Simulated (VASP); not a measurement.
# Sc (Fd-3m) in VASP: a series of runs, part 2 of 2

VASP 6.6.1. The steps go on from the part before.

## 3. Single point, PBE (15.69 Å³/atom)

POSCAR

```
Sc
1.0
    0.0000000000      2.5035528723      2.5035528723
    2.5035528723      0.0000000000      2.5035528723
    2.5035528723      2.5035528723      0.0000000000
Sc
2
Direct
   -0.1250000000     -0.1250000000     -0.1250000000
    0.1250000000      0.1250000000      0.1250000000
```

INCAR.step1

```
  ALGO = Normal
  EDIFF = 1E-6
  ENCUT = 520
  GGA = PE
  ISIF = 2
  ISMEAR = -1
  LASPH = True
  LCHARG = True
  LMAXMIX = 4
  LREAL = False
  LWAVE = False
  NBANDS = 18
  NELM = 80
  PREC = Accurate
  SIGMA = 0.08
```

KPOINTS.step1

```
k-points
0
Gamma
  12 12 12
```

INCAR.step2

```
  ALGO = Normal
  EDIFF = 1E-6
  ENCUT = 520
  GGA = PE
  ICHARG = 11
  ISIF = 2
  ISMEAR = -5
  LASPH = True
  LCHARG = False
  LMAXMIX = 4
  LORBIT = 11
  LREAL = False
  LWAVE = False
  NBANDS = 18
  NEDOS = 2001
  NELM = 80
  PREC = Accurate
  SIGMA = 0.08
```

KPOINTS.step2

```
k-points
0
Gamma
  18 18 18
```

Potentials or basis: VASP PAW PBE potentials, release 64 (Sc_sv).

Launch:

```sh
cat potpaw_PBE.64/Sc_sv/POTCAR > POTCAR
cp INCAR.step1 INCAR
cp KPOINTS.step1 KPOINTS
mpirun -np 1 vasp_std > vasp.out
cp INCAR.step2 INCAR
cp KPOINTS.step2 KPOINTS
mpirun -np 1 vasp_std > vasp.out
```

OUTCAR:

```text
EDIFF = 1E-6
   ENCUT = 520
   GGA = PE
   ICHARG = 11
   ISIF = 2
   ISMEAR = -5
   LASPH = True
   LORBIT = 11
   LREAL = False
   NELM = 80
   PREC = Accurate

 ion  position               nearest neighbor table
   1  0.875  0.875  0.875-   2 2.17   2 2.17   2 2.17   2 2.17
   2  0.125  0.125  0.125-   1 2.17   1 2.17   1 2.17   1 2.17

  LATTYP: Found a face centered cubic cell.
 ALAT       =     5.0071057446

  Lattice vectors:

 A1 = (   0.0000000000,   2.5035528723,   2.5035528723)
 A2 = (   2.5035528723,   0.0000000000,   2.5035528723)
 A3 = (   2.5035528723,   2.5035528723,   0.0000000000)

Analysis of symmetry for initial positions (statically):
=====================================================================
 Subroutine PRICEL returns:
 Original cell was already a primitive cell.

 Routine SETGRP: Setting up the symmetry group for a
 face centered cubic supercell.

 Subroutine GETGRP returns: Found 48 space group operations
 (whereof 12 operations were pure point group operations)
 out of a pool of 48 trial point group operations.

The static configuration has the point symmetry D_3d.
 The point group associated with its full space group is O_h .

Analysis of symmetry for dynamics (positions and initial velocities):
=====================================================================
 Subroutine PRICEL returns:
 Original cell was already a primitive cell.

 Routine SETGRP: Setting up the symmetry group for a
 face centered cubic supercell.

 Subroutine GETGRP returns: Found 48 space group operations
 (whereof 12 operations were pure point group operations)
 out of a pool of 48 trial point group operations.

The dynamic configuration has the point symmetry D_3d.
 The point group associated with its full space group is O_h .

 Subroutine INISYM returns: Found 48 space group operations
 (whereof 12 operations are pure point group operations),
 and found     1 'primitive' translations

----------------------------------------------------------------------------------------

                                     Primitive cell

  volume of cell :      31.3834

  direct lattice vectors                    reciprocal lattice vectors
     0.000000000  2.503552872  2.503552872    -0.199716174  0.199716174  0.199716174
     2.503552872  0.000000000  2.503552872     0.199716174 -0.199716174  0.199716174
     2.503552872  2.503552872  0.000000000     0.199716174  0.199716174 -0.199716174

  length of vectors
     3.540558426  3.540558426  3.540558426     0.345918560  0.345918560  0.345918560

  position of ions in fractional coordinates (direct lattice)
     0.875000000  0.875000000  0.875000000
     0.125000000  0.125000000  0.125000000

  ion indices of the primitive-cell ions
   primitive index   ion index
                 1           1
                 2           2

----------------------------------------------------------------------------------------

 KPOINTS: k-points

Automatic generation of k-mesh.
 Grid dimensions read from file:
 generate k-points for:   18   18   18

 Generating k-lattice:

  Cartesian coordinates                     Fractional coordinates (reciprocal lattice)
[... 23 lines left out ...]
  0.222222  0.000000  0.000000      8.000000
  0.277778  0.000000  0.000000      8.000000
[... 16 lines left out ...]
 -0.277778  0.055556  0.000000     24.000000
 -0.222222  0.055556  0.000000     24.000000
 [... further k-points ...]
   k-points           NKPTS =    195   k-points in BZ     NKDIM =    195   number of bands    NBANDS=     18
   number of dos      NEDOS =   2001   number of ions     NIONS =      2
   total plane-waves  NPLWV =  21952
   dimension x,y,z NGX =    28 NGY =   28 NGZ =   28
   dimension x,y,z NGXF=    56 NGYF=   56 NGZF=   56
   ions per type =               2
   NGX,Y,Z   is equivalent  to a cutoff of  13.15, 13.15, 13.15 a.u.
   NGXF,Y,Z  is equivalent  to a cutoff of  26.29, 26.29, 26.29 a.u.
 SYSTEM =  unknown system
   PREC   = accura    normal or accurate (medium, high low for compatibility)
   ISTART =      0    job   : 0-new  1-cont  2-samecut
   ICHARG =     11    charge: 1-file 2-atom 10-const
   ISPIN  =      1    spin polarized calculation?
   LNONCOLLINEAR =      F non collinear calculations
   LSORBIT =      F    spin-orbit coupling
   LASPH  =      T    aspherical Exc in radial PAW
   ENCUT  =  520.0 eV  38.22 Ry    6.18 a.u.   6.58  6.58  6.58*2*pi/ulx,y,z
   NELM   =     80;   NELMIN=  2; NELMDL=  0     # of ELM steps
   EDIFF  = 0.1E-05   stopping-criterion for ELM
   LREAL  =      F    real-space projection
   EDIFFG = 0.1E-04   stopping-criterion for IOM
   NSW    =      0    number of steps for IOM
   IBRION =     -1    ionic relax: 0-MD 1-quasi-New 2-CG
   NFREE  =      0    steps in history (QN), initial steepest desc. (CG)
   ISIF   =      2    stress and relaxation
   ISYM   =      2    0-nonsym 1-usesym 2-fastsym
   POTIM  = 0.5000    time-step for ionic-motion
   TEBEG  =    0.0;   TEEND  =   0.0 temperature during run
   PSTRESS=    0.0 pullay stress
   NELECT =      22.0000    total number of electrons
   NUPDOWN=      -1.0000    fix difference up-down
   EMIN   =  10.00;   EMAX   =-10.00  energy-range for DOS
   EFERMI =   0.00;   METHOD = LEGACY
   ISMEAR =    -5;   SIGMA  =   0.08  broadening in eV -4-tet -1-fermi 0-gaus
   EFERMI_NEDOS =   21; number of points for ismear=-14 and -15
   IALGO  =     38    algorithm
   IMIX   =      4    mixing-type and parameters
     AMIX     =   0.40;   BMIX     =  1.00
     AMIX_MAG =   1.60;   BMIX_MAG =  1.00
  volume/ion in A,a.u.               =      15.69       105.89
  Fermi-wavevector in a.u.,A,eV,Ry     =   1.454283  2.748197 28.775497  2.114939
  Thomas-Fermi vector in A             =   2.571452
   LORBIT       =     11    0 simple, 1 ext, 2 COOP (PROOUT), +10 PAW based schemes
   GGA     = PE    functional components
   LHFCALC =     F    Hartree Fock is set to
   AEXX    =    0.0000 exact exchange contribution
   IVDW    =     0    specifies the selected vdW correction
   LEPSILON=     F    determine dielectric tensor
   LRPA    =     F    only Hartree local field effects (RPA)
 non-spin polarized calculation
 Fermi weights with tetrahedron method with Bloechl corrections
  energy-cutoff  :      520.00
  volume of cell :       31.38
 maximum number of plane-waves:       872

 number of electron      22.0000004 magnetization

 Free energy of the ion-electron system (eV)
  ---------------------------------------------------
  ext. energy  EPLUGINS =         0.00000000
  ---------------------------------------------------
  free energy    TOTEN  =        -6.83340748 eV

  energy without entropy =       -6.83340748  energy(sigma->0) =       -6.83340748

 E-fermi :   6.9028     XC(G=0): -11.6057

 val. band max:        6.9191547412   @ k =   0.3889   0.2778   0.0000
 cond. band min:       6.8848618933   @ k =   0.5000   0.1667   0.0556
 fundamental gap:     -0.0342928479
 Fermi energy:         6.9027696729

 k-point     1 :       0.0000    0.0000    0.0000
  band No.  band energies     occupation
      1     -43.5029      2.00000
      2     -41.0445      2.00000
      3     -22.3198      2.00000
      4     -22.3198      2.00000
      5     -22.3198      2.00000
      6     -20.0329      2.00000
[... 481 lines left out ...]
      5     -22.3310      2.00000
      6     -19.9695      2.00000
[... 10 lines left out ...]
     17      10.3317      0.00000
     18      13.4680      0.00000

 [... further k-points ...]

------------------------ aborting loop because EDIFF is reached ----------------------------------------

  FORCE on cell =-STRESS in cart. coord.  units (eV):
  Direction    XX          YY          ZZ          XY          YZ          ZX
  --------------------------------------------------------------------------------------
  -------------------------------------------------------------------------------------
  Total        5.9310495      5.9310495      5.9310495     -0.0000000     -0.0000000      0.0000000
  in kB      302.7902132    302.7902132    302.7902132     -0.0000000     -0.0000000      0.0000000
  external PRESSURE =     302.7902132 kB  Pullay stress =       0.0000000 kB

 VOLUME and BASIS-vectors are now :
 -----------------------------------------------------------------------------
  energy-cutoff  :      520.00
  volume of cell :       31.38
      direct lattice vectors                 reciprocal lattice vectors
     0.000000000  2.503552872  2.503552872    -0.199716174  0.199716174  0.199716174
     2.503552872  0.000000000  2.503552872     0.199716174 -0.199716174  0.199716174
     2.503552872  2.503552872  0.000000000     0.199716174  0.199716174 -0.199716174

 POSITION                                       TOTAL-FORCE (eV/Angst)
 -----------------------------------------------------------------------------------
      4.38122      4.38122      4.38122         0.000000     -0.000000      0.000000
      0.62589      0.62589      0.62589        -0.000000      0.000000     -0.000000
 -----------------------------------------------------------------------------------
    total drift:                                0.000000     -0.000000     -0.000000

  FREE ENERGIE OF THE ION-ELECTRON SYSTEM (eV)
  ---------------------------------------------------
  free  energy   TOTEN  =        -6.8334074774 eV

  energy  without entropy=       -6.8334074774  energy(sigma->0) =       -6.83340748

 total charge

# of ion       s       p       d       tot
------------------------------------------
    1        2.159   6.109   2.171  10.439
    2        2.159   6.109   2.171  10.439
--------------------------------------------------
tot          4.317  12.217   4.343  20.877
```

It took 3 min on 1 thread of Oxide Virtual Turin-like, shared host; peak memory 0.18 GiB.

Results:

```yaml
Valence_electrons_inside_the_program's_atomic_spheres: Sc 10.44
```
